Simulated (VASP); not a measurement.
# SiC in VASP: single point with revPBE+D3(BJ)

Aim: the single point of SiC with revPBE+D3(BJ).

Program: VASP 6.6.1. These are calculated values, not measurements. Logs are shortened: lines on timing, memory, paths and dates and some standing lists are left out, and cuts for length are marked.

### Step 1. The cell of the first run

The cell holds a slab with vacuum, 8 atoms: a = 6.184 Å, b = 6.184 Å, c = 19.600 Å, α = 90.00°, β = 90.00°, γ = 120.00°.

### Step 2. Single point, revPBE+D3(BJ)

The input, INCAR:

```
SYSTEM = SiC
PREC = Accurate ; ENCUT = 520
EDIFF = 1E-6 ; ISMEAR = 0
SIGMA = 0.04 ; LREAL = .FALSE.
LASPH = .TRUE. ; NELM = 120
ALGO = Normal ; ISIF = 2
LWAVE = .FALSE. ; LCHARG = .FALSE.
LDIPOL = .TRUE. ; IDIPOL = 3
DIPOL = 0.5 0.5 0.383 ; GGA = RE
IVDW = 12 ; NBANDS = 26
GGA_COMPAT = .FALSE. ; NELMDL = -8
```

The input, KPOINTS:

```
Automatic mesh
0
G
  6 6 1
  0 0 0
```

The input, POSCAR:

```
SiC
1.0
    6.1836484607      0.0000000000      0.0000000000
   -3.0918242303      5.3551966550      0.0000000000
    0.0000000000      0.0000000000     19.6000000000
Si C
4 4
Direct
    0.1666666667      0.3333333333      0.3846881655
    0.1701336976      0.8347514628      0.3846561607
    0.6682876163      0.3331342039      0.3822089564
    0.6680687090      0.8312909564      0.3846361881
    0.3349760297      0.1687967942      0.3818797778
    0.3349544818      0.6664546318      0.3842205861
    0.8326082712      0.1641497915      0.3818560648
    0.8372767266      0.6664524810      0.3818455264
```

Potentials or basis: VASP PAW PBE potentials, release 64 (Si, C).

Launch:

```
$ cat potpaw_PBE.64/Si/POTCAR potpaw_PBE.64/C/POTCAR > POTCAR
$ mpirun -np 1 vasp_std > vasp.out
```

OUTCAR:

```text
SYSTEM = SiC
   PREC = Accurate
   ENCUT = 520
   EDIFF = 1E-6
   ISMEAR = 0
   LREAL = .FALSE.
   LASPH = .TRUE.
   NELM = 120
   ISIF = 2
   GGA = RE
   IVDW = 12
   NELMDL = -8
 IVDW          = 12

 ion  position               nearest neighbor table
   1  0.167  0.333  0.385-   5 1.78   6 1.78   7 1.79   3 3.08   4 3.09   2 3.09   2 3.09   4 3.09
                             3 3.10
   2  0.170  0.835  0.385-   8 1.78   6 1.78   5 1.79   3 3.08   4 3.09   1 3.09   1 3.09   4 3.09
                             3 3.10
   3  0.668  0.333  0.382-   7 1.78   5 1.79   8 1.79   4 3.08   2 3.08   1 3.08   1 3.10   2 3.10
                             4 3.10
   4  0.668  0.831  0.385-   7 1.78   6 1.78   8 1.79   3 3.08   2 3.09   1 3.09   1 3.09   2 3.09
                             3 3.10
   5  0.335  0.169  0.382-   1 1.78   3 1.79   2 1.79
   6  0.335  0.666  0.384-   4 1.78   2 1.78   1 1.78
   7  0.833  0.164  0.382-   4 1.78   3 1.78   1 1.79
   8  0.837  0.666  0.382-   2 1.78   3 1.79   4 1.79

  LATTYP: Found a hexagonal cell.
 ALAT       =     6.1836484607
 C/A-ratio  =     3.1696497827

  Lattice vectors:

 A1 = (   6.1836484607,   0.0000000000,   0.0000000000)
 A2 = (  -3.0918242303,   5.3551966550,   0.0000000000)
 A3 = (   0.0000000000,   0.0000000000,  19.6000000000)

Analysis of symmetry for initial positions (statically):
=====================================================================
 Subroutine PRICEL returns:
 Original cell was already a primitive cell.

 Routine SETGRP: Setting up the symmetry group for a
 hexagonal supercell.

 Subroutine GETGRP returns: Found  1 space group operations
 (whereof  1 operations were pure point group operations)
 out of a pool of 24 trial point group operations.

The static configuration has the point symmetry C_1 .

Analysis of symmetry for dynamics (positions and initial velocities):
=====================================================================
 Subroutine PRICEL returns:
 Original cell was already a primitive cell.

 Routine SETGRP: Setting up the symmetry group for a
 hexagonal supercell.

 Subroutine GETGRP returns: Found  1 space group operations
 (whereof  1 operations were pure point group operations)
 out of a pool of 24 trial point group operations.

The dynamic configuration has the point symmetry C_1 .

 Subroutine INISYM returns: Found  1 space group operations
 (whereof  1 operations are pure point group operations),
 and found     1 'primitive' translations

----------------------------------------------------------------------------------------

                                     Primitive cell

  volume of cell :     649.0472

  direct lattice vectors                    reciprocal lattice vectors
     6.183648461  0.000000000  0.000000000     0.161716826  0.093367253  0.000000000
    -3.091824230  5.355196655  0.000000000     0.000000000  0.186734506  0.000000000
     0.000000000  0.000000000 19.600000000     0.000000000  0.000000000  0.051020408

  length of vectors
     6.183648461  6.183648461 19.600000000     0.186734506  0.186734506  0.051020408

  position of ions in fractional coordinates (direct lattice)
     0.166666667  0.333333333  0.384688166
     0.170133698  0.834751463  0.384656161
     0.668287616  0.333134204  0.382208956
     0.668068709  0.831290956  0.384636188
     0.334976030  0.168796794  0.381879778
     0.334954482  0.666454632  0.384220586
     0.832608271  0.164149792  0.381856065
     0.837276727  0.666452481  0.381845526

  ion indices of the primitive-cell ions
   primitive index   ion index
                 1           1
                 2           2
                 3           3
                 4           4
                 5           5
                 6           6
                 7           7
                 8           8

----------------------------------------------------------------------------------------

 KPOINTS: Automatic mesh

Automatic generation of k-mesh.
 Grid dimensions read from file:
 generate k-points for:    6    6    1

 Generating k-lattice:

  Cartesian coordinates                     Fractional coordinates (reciprocal lattice)
     0.026952804  0.015561209  0.000000000     0.166666667 -0.000000000  0.000000000
     0.000000000  0.031122418  0.000000000     0.000000000  0.166666667  0.000000000
     0.000000000  0.000000000  0.051020408     0.000000000  0.000000000  1.000000000

  Length of vectors
     0.031122418  0.031122418  0.051020408

  Shift w.r.t. Gamma in fractional coordinates (k-lattice)
     0.000000000  0.000000000  0.000000000

 Subroutine IBZKPT returns following result:
 ===========================================

 Found     20 irreducible k-points:

 Following reciprocal coordinates:
            Coordinates               Weight
  0.000000  0.000000  0.000000      1.000000
  0.166667 -0.000000  0.000000      2.000000
  0.000000  0.166667  0.000000      2.000000
 -0.166667  0.166667  0.000000      2.000000
  0.333333  0.000000  0.000000      2.000000
  0.000000  0.333333  0.000000      2.000000
[... 12 lines left out ...]
  0.500000 -0.166667  0.000000      2.000000
  0.333333  0.333333  0.000000      2.000000
   k-points           NKPTS =     20   k-points in BZ     NKDIM =     20   number of bands    NBANDS=     26
   number of dos      NEDOS =    301   number of ions     NIONS =      8
   total plane-waves  NPLWV = 345600
   dimension x,y,z NGX =    48 NGY =   48 NGZ =  150
   dimension x,y,z NGXF=    96 NGYF=   96 NGZF=  300
   ions per type =               4   4
   NGX,Y,Z   is equivalent  to a cutoff of  12.90, 12.90, 12.72 a.u.
   NGXF,Y,Z  is equivalent  to a cutoff of  25.81, 25.81, 25.45 a.u.
 SYSTEM =  SiC
   PREC   = accura    normal or accurate (medium, high low for compatibility)
   ISTART =      0    job   : 0-new  1-cont  2-samecut
   ICHARG =      2    charge: 1-file 2-atom 10-const
   ISPIN  =      1    spin polarized calculation?
   LNONCOLLINEAR =      F non collinear calculations
   LSORBIT =      F    spin-orbit coupling
   LASPH  =      T    aspherical Exc in radial PAW
   ENCUT  =  520.0 eV  38.22 Ry    6.18 a.u.  11.50 11.50 36.44*2*pi/ulx,y,z
   NELM   =    120;   NELMIN=  2; NELMDL= -8     # of ELM steps
   EDIFF  = 0.1E-05   stopping-criterion for ELM
   LREAL  =      F    real-space projection
   EDIFFG = 0.1E-04   stopping-criterion for IOM
   NSW    =      0    number of steps for IOM
   IBRION =     -1    ionic relax: 0-MD 1-quasi-New 2-CG
   NFREE  =      0    steps in history (QN), initial steepest desc. (CG)
   ISIF   =      2    stress and relaxation
   ISYM   =      2    0-nonsym 1-usesym 2-fastsym
   POTIM  = 0.5000    time-step for ionic-motion
   TEBEG  =    0.0;   TEEND  =   0.0 temperature during run
   PSTRESS=    0.0 pullay stress
   NELECT =      32.0000    total number of electrons
   NUPDOWN=      -1.0000    fix difference up-down
   EMIN   =  10.00;   EMAX   =-10.00  energy-range for DOS
   EFERMI =   0.00;   METHOD = LEGACY
   ISMEAR =     0;   SIGMA  =   0.04  broadening in eV -4-tet -1-fermi 0-gaus
   EFERMI_NEDOS =   21; number of points for ismear=-14 and -15
   IALGO  =     38    algorithm
   IMIX   =      4    mixing-type and parameters
     AMIX     =   0.40;   BMIX     =  1.00
     AMIX_MAG =   1.60;   BMIX_MAG =  1.00
  volume/ion in A,a.u.               =      81.13       547.50
  Fermi-wavevector in a.u.,A,eV,Ry     =   0.600297  1.134397  4.902945  0.360356
  Thomas-Fermi vector in A             =   1.652102
   LORBIT       =      0    0 simple, 1 ext, 2 COOP (PROOUT), +10 PAW based schemes
   GGA     = RE    functional components
   LHFCALC =     F    Hartree Fock is set to
   AEXX    =    0.0000 exact exchange contribution
   IVDW    =    12    specifies the selected vdW correction
   LEPSILON=     F    determine dielectric tensor
   LRPA    =     F    only Hartree local field effects (RPA)
 non-spin polarized calculation
 Gauss-broadening in eV      SIGMA  =   0.04
  energy-cutoff  :      520.00
  volume of cell :      649.05
 maximum number of plane-waves:     17521
 NGX is ok and might be reduce to    48
   NGX = 23   NGY = 23   NGZ = 73

 number of electron      32.0000002 magnetization

 dipolmoment           0.000000      0.000000     -0.028862 electrons x Angstroem

 Free energy of the ion-electron system (eV)
  ---------------------------------------------------
  ext. energy  EPLUGINS =         0.00000000
  ---------------------------------------------------
  free energy    TOTEN  =       -54.17618645 eV

  energy without entropy =      -54.17618645  energy(sigma->0) =      -54.17618645

 E-fermi :  -3.0404     XC(G=0):  -2.2263

 val. band max:       -3.2591226275   @ k =   0.3333   0.3333   0.0000
 cond. band min:      -0.6993598328   @ k =   0.0000   0.0000   0.0000
 fundamental gap:      2.5597627947
 Fermi energy:        -3.0404203122

 k-point     1 :       0.0000    0.0000    0.0000
  band No.  band energies     occupation
      1     -16.9732      2.00000
      2     -14.0442      2.00000
      3     -14.0265      2.00000
      4     -14.0262      2.00000
      5     -11.1219      2.00000
      6     -11.1217      2.00000
[... 18 lines left out ...]
     25       1.7067      0.00000
     26       2.5012      0.00000

 k-point     2 :       0.1667   -0.0000    0.0000
  band No.  band energies     occupation
      1     -16.8589      2.00000
      2     -14.4639      2.00000
      3     -14.1013      2.00000
      4     -14.0855      2.00000
      5     -10.8946      2.00000
      6     -10.8771      2.00000
[... 18 lines left out ...]
     25       1.8586      0.00000
[... 492 lines left out ...]
     25       2.7524      0.00000
     26       3.0466      0.00000

 k-point    20 :       0.3333    0.3333    0.0000
  band No.  band energies     occupation
      1     -15.6601      2.00000
      2     -15.6478      2.00000
      3     -15.6427      2.00000
      4     -13.4471      2.00000
      5     -10.4918      2.00000
      6      -8.8986      2.00000
[... 18 lines left out ...]
     25       3.1778      0.00000
     26       3.1930      0.00000

------------------------ aborting loop because EDIFF is reached ----------------------------------------

 vacuum level on the upper side and lower side of the slab       (xc-potential included)        -0.235        -0.091

 Edisp (eV)   -2.08209

 E8    (eV) :    -1.4066

  FORCE on cell =-STRESS in cart. coord.  units (eV):
  Direction    XX          YY          ZZ          XY          YZ          ZX
  --------------------------------------------------------------------------------------
  -------------------------------------------------------------------------------------
  Total       0.33147     0.33084    -0.06504    -0.00185    -0.00013    -0.00016
  in kB       0.81823     0.81668    -0.16056    -0.00457    -0.00032    -0.00039
  external pressure =        0.49 kB  Pullay stress =        0.00 kB

 VOLUME and BASIS-vectors are now :
 -----------------------------------------------------------------------------
  energy-cutoff  :      520.00
  volume of cell :      649.05
      direct lattice vectors                 reciprocal lattice vectors
     6.183648461  0.000000000  0.000000000     0.161716826  0.093367253  0.000000000
    -3.091824230  5.355196655  0.000000000     0.000000000  0.186734506  0.000000000
     0.000000000  0.000000000 19.600000000     0.000000000  0.000000000  0.051020408

 POSITION                                       TOTAL-FORCE (eV/Angst)
 -----------------------------------------------------------------------------------
      0.00000      1.78507      7.53989        -0.048045     -0.069981     -0.242390
     -1.52886      4.47026      7.53926        -0.038832      0.073918     -0.238143
      3.10246      1.78400      7.49130        -0.000117      0.001042      0.035804
      1.56090      4.45173      7.53887         0.084175     -0.003735     -0.236092
      1.54948      0.90394      7.48484         0.076555     -0.177358      0.178998
      0.01068      3.56900      7.53072        -0.000333     -0.000365      0.143156
      4.64103      0.87905      7.48438         0.117971      0.154495      0.179630
      3.11687      3.56898      7.48417        -0.191374      0.021984      0.179037
 -----------------------------------------------------------------------------------
    total drift:                               -0.000148      0.000021      0.000020

  FREE ENERGIE OF THE ION-ELECTRON SYSTEM (eV)
  ---------------------------------------------------
  free  energy   TOTEN  =       -56.2582735970 eV

  energy  without entropy=      -56.2582735970  energy(sigma->0) =      -56.25827360

 vacuum level on the upper side and lower side of the slab         1.517         1.661
```

It took 15 min on 1 thread of Oxide Virtual Turin-like, shared host; peak memory 0.79 GiB.

What came out:

* Free energy: -56.2583 eV
* Largest force: 0.265 eV/Å
* Band gap on the k mesh: 2.56 eV
* Dispersion energy per atom: -0.260 eV

Forces in eV/Å, atoms in the order of the input:
```
Si  -0.048 -0.070 -0.242
Si  -0.039  0.074 -0.238
Si   0.000  0.001  0.036
Si   0.084 -0.004 -0.236
C    0.077 -0.177  0.179
C    0.000  0.000  0.143
C    0.118  0.154  0.180
C   -0.191  0.022  0.179
```

Levels at points of the mesh, in eV from the valence-band top:
| k point | band 14 | band 15 | band 16 | band 17 | band 18 | band 19 |
| --- | --- | --- | --- | --- | --- | --- |
| (0.00, 0.00, 0.00) | -0.71 | -0.69 | -0.69 | 2.56 | 2.56 | 2.56 |
| (0.50, 0.00, 0.00) | -2.17 | -0.90 | -0.88 | 3.40 | 3.44 | 4.15 |
| (0.00, 0.50, 0.00) | -2.18 | -0.90 | -0.88 | 3.40 | 3.44 | 4.15 |
| (0.50, 0.50, 0.00) | -2.17 | -0.90 | -0.88 | 3.40 | 3.44 | 4.15 |

Caveat: the PAW data sets were made with another functional, which shifts forces and pressure a little.
